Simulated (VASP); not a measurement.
# SnO2 (rutile type) (P4_2/mnm) in VASP: notebook, part 2 of 3

VASP 6.6.1. The steps go on from the part before.

**3. Single point, r2SCAN (7.49 Å³/atom)**

Input file POSCAR:

```
SnO2
1.0
    3.8643013652      0.0000000000      0.0000000000
    0.0000000000      3.8643013652      0.0000000000
    0.0000000000      0.0000000000      3.0109771242
Sn O
2 4
Direct
    0.0000000000      0.0000000000      0.0000000000
    0.5000000000      0.5000000000      0.5000000000
    0.3134873093      0.3134873093      0.0000000000
    0.6865126907      0.6865126907      0.0000000000
    0.8134873093      0.1865126907      0.5000000000
    0.1865126907      0.8134873093      0.5000000000
```

Input file INCAR.step1:

```
PREC = Accurate ; ENCUT = 520
ISMEAR = -1 ; SIGMA = 0.05
LREAL = False ; LASPH = True
NELM = 100 ; NBANDS = 35
GGA = PE ; ALGO = Normal
EDIFF = 1E-4 ; LWAVE = True
LCHARG = False
```

Input file INCAR.step2:

```
PREC = Accurate ; ENCUT = 520
EDIFF = 1E-6 ; ISMEAR = -1
SIGMA = 0.05 ; LREAL = False
LASPH = True ; NELM = 100
ALGO = Normal ; ISIF = 2
LWAVE = False ; LCHARG = True
METAGGA = R2SCAN ; LMIXTAU = True
LELF = True ; LVHAR = True
NBANDS = 35 ; ISTART = 1
```

Input file KPOINTS:

```
Automatic mesh
0
Gamma
  7 7 10
```

Potentials or basis: VASP PAW PBE potentials, release 64 (Sn_d, O).

Run with:

```
$ cat potpaw_PBE.64/Sn_d/POTCAR potpaw_PBE.64/O/POTCAR > POTCAR
$ cp INCAR.step1 INCAR
$ mpirun -np 1 vasp_std > vasp.out
$ cp INCAR.step2 INCAR
$ mpirun -np 1 vasp_std > vasp.out
```

OUTCAR:

```text
PREC = Accurate
   ENCUT = 520
   EDIFF = 1E-6
   ISMEAR = -1
   LREAL = False
   LASPH = True
   NELM = 100
   ISIF = 2
   METAGGA = R2SCAN
   ISTART = 1

 ion  position               nearest neighbor table
   1  0.000  0.000  0.000-   3 1.71   4 1.71   5 1.82   6 1.82   5 1.82   6 1.82   2 3.12   2 3.12
                             2 3.12   2 3.12   2 3.12   2 3.12   2 3.12   2 3.12
   2  0.500  0.500  0.500-   5 1.71   6 1.71   3 1.82   4 1.82   3 1.82   4 1.82   1 3.12   1 3.12
                             1 3.12   1 3.12   1 3.12   1 3.12   1 3.12   1 3.12
   3  0.313  0.313  0.000-   1 1.71   2 1.82   2 1.82
   4  0.687  0.687  0.000-   1 1.71   2 1.82   2 1.82
   5  0.813  0.187  0.500-   2 1.71   1 1.82   1 1.82
   6  0.187  0.813  0.500-   2 1.71   1 1.82   1 1.82

  LATTYP: Found a simple tetragonal cell.
 ALAT       =     3.8643013652
 C/A-ratio  =     0.7791776157

  Lattice vectors:

 A1 = (   3.8643013652,   0.0000000000,   0.0000000000)
 A2 = (   0.0000000000,   3.8643013652,   0.0000000000)
 A3 = (   0.0000000000,   0.0000000000,   3.0109771242)

Analysis of symmetry for initial positions (statically):
=====================================================================
 Subroutine PRICEL returns:
 Original cell was already a primitive cell.

 Routine SETGRP: Setting up the symmetry group for a
 simple tetragonal supercell.

 Subroutine GETGRP returns: Found 16 space group operations
 (whereof  8 operations were pure point group operations)
 out of a pool of 16 trial point group operations.

The static configuration has the point symmetry D_2h.
 The point group associated with its full space group is D_4h.

Analysis of symmetry for dynamics (positions and initial velocities):
=====================================================================
 Subroutine PRICEL returns:
 Original cell was already a primitive cell.

 Routine SETGRP: Setting up the symmetry group for a
 simple tetragonal supercell.

 Subroutine GETGRP returns: Found 16 space group operations
 (whereof  8 operations were pure point group operations)
 out of a pool of 16 trial point group operations.

The dynamic configuration has the point symmetry D_2h.
 The point group associated with its full space group is D_4h.

 Subroutine INISYM returns: Found 16 space group operations
 (whereof  8 operations are pure point group operations),
 and found     1 'primitive' translations

----------------------------------------------------------------------------------------

                                     Primitive cell

  volume of cell :      44.9624

  direct lattice vectors                    reciprocal lattice vectors
     3.864301365  0.000000000  0.000000000     0.258778989  0.000000000  0.000000000
     0.000000000  3.864301365  0.000000000     0.000000000  0.258778989  0.000000000
     0.000000000  0.000000000  3.010977124     0.000000000  0.000000000  0.332118099

  length of vectors
     3.864301365  3.864301365  3.010977124     0.258778989  0.258778989  0.332118099

  position of ions in fractional coordinates (direct lattice)
     0.000000000  0.000000000  0.000000000
     0.500000000  0.500000000  0.500000000
     0.313487309  0.313487309  0.000000000
     0.686512691  0.686512691  0.000000000
[... 41 lines left out ...]
  0.142857  0.000000  0.000000      4.000000
  0.285714  0.000000  0.000000      4.000000
  0.428571  0.000000  0.000000      4.000000
  0.142857  0.142857  0.000000      4.000000
  0.285714  0.142857  0.000000      8.000000
[... 16 lines left out ...]
  0.285714  0.000000  0.200000      8.000000
  0.428571  0.000000  0.200000      8.000000
 [... further k-points ...]
   k-points           NKPTS =     60   k-points in BZ     NKDIM =     60   number of bands    NBANDS=     35
   number of dos      NEDOS =    301   number of ions     NIONS =      6
   total plane-waves  NPLWV =  21600
   dimension x,y,z NGX =    30 NGY =   30 NGZ =   24
   dimension x,y,z NGXF=    60 NGYF=   60 NGZF=   48
   ions per type =               2   4
   NGX,Y,Z   is equivalent  to a cutoff of  12.91, 12.91, 13.25 a.u.
   NGXF,Y,Z  is equivalent  to a cutoff of  25.81, 25.81, 26.50 a.u.
 SYSTEM =  unknown system
   PREC   = accura    normal or accurate (medium, high low for compatibility)
   ISTART =      1    job   : 0-new  1-cont  2-samecut
   ICHARG =      0    charge: 1-file 2-atom 10-const
   ISPIN  =      1    spin polarized calculation?
   LNONCOLLINEAR =      F non collinear calculations
   LSORBIT =      F    spin-orbit coupling
   LASPH  =      T    aspherical Exc in radial PAW
   ENCUT  =  520.0 eV  38.22 Ry    6.18 a.u.   7.19  7.19  5.60*2*pi/ulx,y,z
   NELM   =    100;   NELMIN=  2; NELMDL=  0     # of ELM steps
   EDIFF  = 0.1E-05   stopping-criterion for ELM
   LREAL  =      F    real-space projection
   EDIFFG = 0.1E-04   stopping-criterion for IOM
   NSW    =      0    number of steps for IOM
   IBRION =     -1    ionic relax: 0-MD 1-quasi-New 2-CG
   NFREE  =      0    steps in history (QN), initial steepest desc. (CG)
   ISIF   =      2    stress and relaxation
   ISYM   =      2    0-nonsym 1-usesym 2-fastsym
   POTIM  = 0.5000    time-step for ionic-motion
   TEBEG  =    0.0;   TEEND  =   0.0 temperature during run
   PSTRESS=    0.0 pullay stress
   NELECT =      52.0000    total number of electrons
   NUPDOWN=      -1.0000    fix difference up-down
   EMIN   =  10.00;   EMAX   =-10.00  energy-range for DOS
   EFERMI =   0.00;   METHOD = LEGACY
   ISMEAR =    -1;   SIGMA  =   0.05  broadening in eV -4-tet -1-fermi 0-gaus
   EFERMI_NEDOS =   21; number of points for ismear=-14 and -15
   IALGO  =     38    algorithm
   IMIX   =      4    mixing-type and parameters
     AMIX     =   0.40;   BMIX     =  1.00
     AMIX_MAG =   1.60;   BMIX_MAG =  1.00
  volume/ion in A,a.u.               =       7.49        50.57
  Fermi-wavevector in a.u.,A,eV,Ry     =   1.718407  3.247319 40.176970  2.952924
  Thomas-Fermi vector in A             =   2.795226
   LORBIT       =      0    0 simple, 1 ext, 2 COOP (PROOUT), +10 PAW based schemes
   METAGGA = R2SCAN    functional components
   LHFCALC =     F    Hartree Fock is set to
   AEXX    =    0.0000 exact exchange contribution
   IVDW    =     0    specifies the selected vdW correction
   LEPSILON=     F    determine dielectric tensor
   LRPA    =     F    only Hartree local field effects (RPA)
 non-spin polarized calculation
  energy-cutoff  :      520.00
  volume of cell :       44.96
 maximum number of plane-waves:      1228
 NGX is ok and might be reduce to    30

 number of electron      52.0000008 magnetization

 Free energy of the ion-electron system (eV)
  ---------------------------------------------------
  ext. energy  EPLUGINS =         0.00000000
  ---------------------------------------------------
  free energy    TOTEN  =       -68.07354573 eV

  energy without entropy =      -68.07354573  energy(sigma->0) =      -68.07354573

 E-fermi :  14.9323     XC(G=0): -15.0388

 val. band max:       13.8343576582   @ k =   0.4286   0.0000   0.5000
 cond. band min:      20.5987303207   @ k =   0.0000   0.0000   0.0000
 fundamental gap:      6.7643726625
 Fermi energy:        14.9323185773

 k-point     1 :       0.0000    0.0000    0.0000
  band No.  band energies     occupation
      1     -11.6917      2.00000
      2     -11.4531      2.00000
      3      -7.9313      2.00000
      4      -7.3474      2.00000
      5      -7.2984      2.00000
      6      -7.2984      2.00000
[... 901 lines left out ...]
     34      29.5842      0.00000
     35      30.0626      0.00000

 [... further k-points ...]

------------------------ aborting loop because EDIFF is reached ----------------------------------------

  FORCE on cell =-STRESS in cart. coord.  units (eV):
  Direction    XX          YY          ZZ          XY          YZ          ZX
  --------------------------------------------------------------------------------------
  -------------------------------------------------------------------------------------
  Total       79.6507956     79.6507956     81.1311444      0.0000000      0.0000000      0.0000000
  in kB     2838.2540618   2838.2540618   2891.0043935      0.0000000      0.0000000      0.0000000
  external PRESSURE =    2855.8375057 kB  Pullay stress =       0.0000000 kB

 VOLUME and BASIS-vectors are now :
 -----------------------------------------------------------------------------
  energy-cutoff  :      520.00
  volume of cell :       44.96
      direct lattice vectors                 reciprocal lattice vectors
     3.864301365  0.000000000  0.000000000     0.258778989  0.000000000  0.000000000
     0.000000000  3.864301365  0.000000000     0.000000000  0.258778989  0.000000000
     0.000000000  0.000000000  3.010977124     0.000000000  0.000000000  0.332118099

 POSITION                                       TOTAL-FORCE (eV/Angst)
 -----------------------------------------------------------------------------------
      0.00000      0.00000      0.00000         0.000000      0.000000      0.000000
      1.93215      1.93215      1.50549         0.000000      0.000000      0.000000
      1.21141      1.21141      0.00000        -0.204401     -0.204401     -0.000000
      2.65289      2.65289      0.00000         0.204401      0.204401      0.000000
      3.14356      0.72074      1.50549        -0.204401      0.204401      0.000000
      0.72074      3.14356      1.50549         0.204401     -0.204401     -0.000000
 -----------------------------------------------------------------------------------
    total drift:                               -0.000000      0.000000      0.000000

  FREE ENERGIE OF THE ION-ELECTRON SYSTEM (eV)
  ---------------------------------------------------
  free  energy   TOTEN  =       -68.0735457254 eV

  energy  without entropy=      -68.0735457254  energy(sigma->0) =      -68.07354573
```

Wall time 2.3 min (1 thread of Intel Xeon 6975P-C (Granite Rapids), shared host); peak memory 0.21 GiB.

Results:

* Free energy: -68.0735 eV
* Pressure: 285.6 GPa
* Largest force: 0.289 eV/Å
* Band gap on the k mesh: 6.76 eV (least direct gap 8.33 eV)

Forces on the atoms (eV/Å):
```
Sn   0.000  0.000  0.000
Sn   0.000  0.000  0.000
O   -0.204 -0.204  0.000
O    0.204  0.204  0.000
O   -0.204  0.204  0.000
O    0.204 -0.204  0.000
```

Levels at points of the mesh, in eV from the valence-band top:
```tsv
k point	band 22	band 23	band 24	band 25	band 26	band 27	band 28	band 29	band 30	band 31
(0.00, 0.00, 0.00)	-2.21	-2.18	-1.93	-1.93	-1.57	6.76	7.47	7.47	7.70	13.64
(0.00, 0.00, 0.50)	-4.18	-3.33	-3.33	-3.08	-3.08	11.78	11.78	12.09	12.09	13.26
```

Caveat: the stress differs along the axes, from 284 to 289 GPa; the PAW data sets were made with another functional, which shifts forces and pressure a little; spin-orbit coupling is left out, which moves the levels of the heavy elements.

**4. Single point, r2SCAN**

This run uses another cell than the first one, of 8.70 Å³/atom.

Input file POSCAR:

```
SnO2
1.0
    4.1544795227      0.0000000000      0.0000000000
    0.0000000000      4.1544795227      0.0000000000
    0.0000000000      0.0000000000      3.0252202186
Sn O
2 4
Direct
    0.0000000000      0.0000000000      0.0000000000
    0.5000000000      0.5000000000      0.5000000000
    0.3076595518      0.3076595518      0.0000000000
    0.6923404482      0.6923404482      0.0000000000
    0.8076595518      0.1923404482      0.5000000000
    0.1923404482      0.8076595518      0.5000000000
```

Input file INCAR.step1:

```
SYSTEM = SnO2
PREC = Accurate ; ENCUT = 520
ISMEAR = -1 ; SIGMA = 0.05
LREAL = .FALSE. ; LASPH = .TRUE.
NELM = 100 ; NBANDS = 35
GGA = PE ; ALGO = Normal
EDIFF = 1E-4 ; LWAVE = .TRUE.
LCHARG = .FALSE.
```

Input file INCAR.step2:

```
SYSTEM = SnO2
PREC = Accurate ; ENCUT = 520
EDIFF = 1E-7 ; ISMEAR = -1
SIGMA = 0.05 ; LREAL = .FALSE.
LASPH = .TRUE. ; NELM = 100
ALGO = Normal ; ISIF = 2
LWAVE = .FALSE. ; LCHARG = .TRUE.
METAGGA = R2SCAN ; LMIXTAU = .TRUE.
LELF = .TRUE. ; LVHAR = .TRUE.
NBANDS = 35 ; ISTART = 1
```

Input file KPOINTS:

```
regular mesh
0
G
  7 7 10
  0 0 0
```

Potentials or basis: VASP PAW PBE potentials, release 64 (Sn_d, O).

Run with:

```
$ cat potpaw_PBE.64/Sn_d/POTCAR potpaw_PBE.64/O/POTCAR > POTCAR
$ cp INCAR.step1 INCAR
$ mpirun -np 1 vasp_std > vasp.out
$ cp INCAR.step2 INCAR
$ mpirun -np 1 vasp_std > vasp.out
```

OUTCAR:

```text
SYSTEM = SnO2
   PREC = Accurate
   ENCUT = 520
   EDIFF = 1E-7
   ISMEAR = -1
   LREAL = .FALSE.
   LASPH = .TRUE.
   NELM = 100
   ISIF = 2
   METAGGA = R2SCAN
   ISTART = 1

 ion  position               nearest neighbor table
   1  0.000  0.000  0.000-   3 1.81   4 1.81   5 1.89   6 1.89   5 1.89   6 1.89   2 3.30   2 3.30
                             2 3.30   2 3.30   2 3.30   2 3.30   2 3.30   2 3.30
   2  0.500  0.500  0.500-   5 1.81   6 1.81   3 1.89   4 1.89   3 1.89   4 1.89   1 3.30   1 3.30
                             1 3.30   1 3.30   1 3.30   1 3.30   1 3.30   1 3.30
   3  0.308  0.308  0.000-   1 1.81   2 1.89   2 1.89
   4  0.692  0.692  0.000-   1 1.81   2 1.89   2 1.89
   5  0.808  0.192  0.500-   2 1.81   1 1.89   1 1.89
   6  0.192  0.808  0.500-   2 1.81   1 1.89   1 1.89

  LATTYP: Found a simple tetragonal cell.
 ALAT       =     4.1544795227
 C/A-ratio  =     0.7281827247

  Lattice vectors:

 A1 = (   4.1544795227,   0.0000000000,   0.0000000000)
 A2 = (   0.0000000000,   4.1544795227,   0.0000000000)
 A3 = (   0.0000000000,   0.0000000000,   3.0252202186)

Analysis of symmetry for initial positions (statically):
=====================================================================
 Subroutine PRICEL returns:
 Original cell was already a primitive cell.

 Routine SETGRP: Setting up the symmetry group for a
 simple tetragonal supercell.

 Subroutine GETGRP returns: Found 16 space group operations
 (whereof  8 operations were pure point group operations)
 out of a pool of 16 trial point group operations.

The static configuration has the point symmetry D_2h.
 The point group associated with its full space group is D_4h.

Analysis of symmetry for dynamics (positions and initial velocities):
=====================================================================
 Subroutine PRICEL returns:
 Original cell was already a primitive cell.

[... 137 lines left out ...]
  volume/ion in A,a.u.               =       8.70        58.73
  Fermi-wavevector in a.u.,A,eV,Ry     =   1.634855  3.089428 36.364976  2.672750
  Thomas-Fermi vector in A             =   2.726425
   LORBIT       =      0    0 simple, 1 ext, 2 COOP (PROOUT), +10 PAW based schemes
   METAGGA = R2SCAN    functional components
   LHFCALC =     F    Hartree Fock is set to
   AEXX    =    0.0000 exact exchange contribution
   IVDW    =     0    specifies the selected vdW correction
   LEPSILON=     F    determine dielectric tensor
   LRPA    =     F    only Hartree local field effects (RPA)
 non-spin polarized calculation
  energy-cutoff  :      520.00
  volume of cell :       52.21
 maximum number of plane-waves:      1425
 NGX is ok and might be reduce to    32

 number of electron      51.9999988 magnetization

 Free energy of the ion-electron system (eV)
  ---------------------------------------------------
  ext. energy  EPLUGINS =         0.00000000
  ---------------------------------------------------
  free energy    TOTEN  =       -77.56724651 eV

  energy without entropy =      -77.56724651  energy(sigma->0) =      -77.56724651

 E-fermi :  11.3551     XC(G=0): -14.0066

 val. band max:       10.2385074300   @ k =   0.4286   0.0000   0.4000
 cond. band min:      16.1239668202   @ k =   0.0000   0.0000   0.0000
 fundamental gap:      5.8854593902
 Fermi energy:        11.3550658672

 k-point     1 :       0.0000    0.0000    0.0000
  band No.  band energies     occupation
      1     -12.9668      2.00000
      2     -12.6917      2.00000
      3     -10.2912      2.00000
      4      -9.8358      2.00000
      5      -9.8358      2.00000
      6      -9.8015      2.00000
[... 901 lines left out ...]
     34      25.8218      0.00000
     35      26.1571      0.00000

 [... further k-points ...]

------------------------ aborting loop because EDIFF is reached ----------------------------------------

  FORCE on cell =-STRESS in cart. coord.  units (eV):
  Direction    XX          YY          ZZ          XY          YZ          ZX
  --------------------------------------------------------------------------------------
  -------------------------------------------------------------------------------------
  Total       47.7169475     47.7169475     48.2607337      0.0000000      0.0000000      0.0000000
  in kB     1464.1750304   1464.1750304   1480.8608866      0.0000000      0.0000000      0.0000000
  external PRESSURE =    1469.7369825 kB  Pullay stress =       0.0000000 kB

 VOLUME and BASIS-vectors are now :
 -----------------------------------------------------------------------------
  energy-cutoff  :      520.00
  volume of cell :       52.21
      direct lattice vectors                 reciprocal lattice vectors
     4.154479523  0.000000000  0.000000000     0.240704039  0.000000000  0.000000000
     0.000000000  4.154479523  0.000000000     0.000000000  0.240704039  0.000000000
     0.000000000  0.000000000  3.025220219     0.000000000  0.000000000  0.330554448

 POSITION                                       TOTAL-FORCE (eV/Angst)
 -----------------------------------------------------------------------------------
      0.00000      0.00000      0.00000         0.000000     -0.000000      0.000000
      2.07724      2.07724      1.51261         0.000000     -0.000000      0.000000
      1.27817      1.27817      0.00000        -0.039116     -0.039116      0.000000
      2.87631      2.87631      0.00000         0.039116      0.039116      0.000000
      3.35541      0.79907      1.51261        -0.039116      0.039116      0.000000
      0.79907      3.35541      1.51261         0.039116     -0.039116      0.000000
 -----------------------------------------------------------------------------------
    total drift:                               -0.000000      0.000000     -0.000000

  FREE ENERGIE OF THE ION-ELECTRON SYSTEM (eV)
  ---------------------------------------------------
  free  energy   TOTEN  =       -77.5672465077 eV

  energy  without entropy=      -77.5672465077  energy(sigma->0) =      -77.56724651
```

OSZICAR.step1:

```text
N       E                     dE             d eps       ncg     rms          rms(c)
DAV:   1     0.646275123758E+03    0.64628E+03   -0.25697E+04  4846   0.258E+03
DAV:   2     0.534147295148E+02   -0.59286E+03   -0.55572E+03  4491   0.625E+02
DAV:   3    -0.336924987524E+02   -0.87107E+02   -0.85996E+02  4635   0.208E+02
DAV:   4    -0.373276131946E+02   -0.36351E+01   -0.36146E+01  5218   0.454E+01
DAV:   5    -0.374160742617E+02   -0.88461E-01   -0.88374E-01  5431   0.717E+00    0.215E+01
DAV:   6    -0.294034262984E+02    0.80126E+01   -0.18067E+01  6631   0.670E+01    0.953E+00
DAV:   7    -0.294313484884E+02   -0.27922E-01   -0.34668E+00  5260   0.122E+01    0.418E+00
DAV:   8    -0.293926678702E+02    0.38681E-01   -0.25858E-01  6060   0.962E+00    0.117E+00
DAV:   9    -0.293809771719E+02    0.11691E-01   -0.49171E-02  7013   0.454E+00    0.244E-01
DAV:  10    -0.293814439319E+02   -0.46676E-03   -0.74288E-03  6522   0.866E-01    0.140E-01
DAV:  11    -0.293814696491E+02   -0.25717E-04   -0.49804E-04  5029   0.190E-01
   1 F= -.29381470E+02 E0= -.29381470E+02  d E =-.111547E-10
```

Wall time 1.9 min (1 thread of Intel Xeon 6975P-C (Granite Rapids), shared host); peak memory 0.22 GiB.

Results:

| Quantity | Value |
| --- | --- |
| Free energy | -77.5672 eV |
| Pressure | 147.0 GPa |
| Largest force | 0.055 eV/Å |
| Band gap on the k mesh | 5.89 eV (least direct gap 6.22 eV) |

Forces on the atoms (eV/Å):
```
Sn   0.000  0.000  0.000
Sn   0.000  0.000  0.000
O   -0.039 -0.039  0.000
O    0.039  0.039  0.000
O   -0.039  0.039  0.000
O    0.039 -0.039  0.000
```

Caveat: the cell stands under pressure; the PAW data sets were made with another functional, which shifts forces and pressure a little; spin-orbit coupling is left out, which moves the levels of the heavy elements. A k mesh can miss the band edges.

(Part 2 of 3 ends here.)
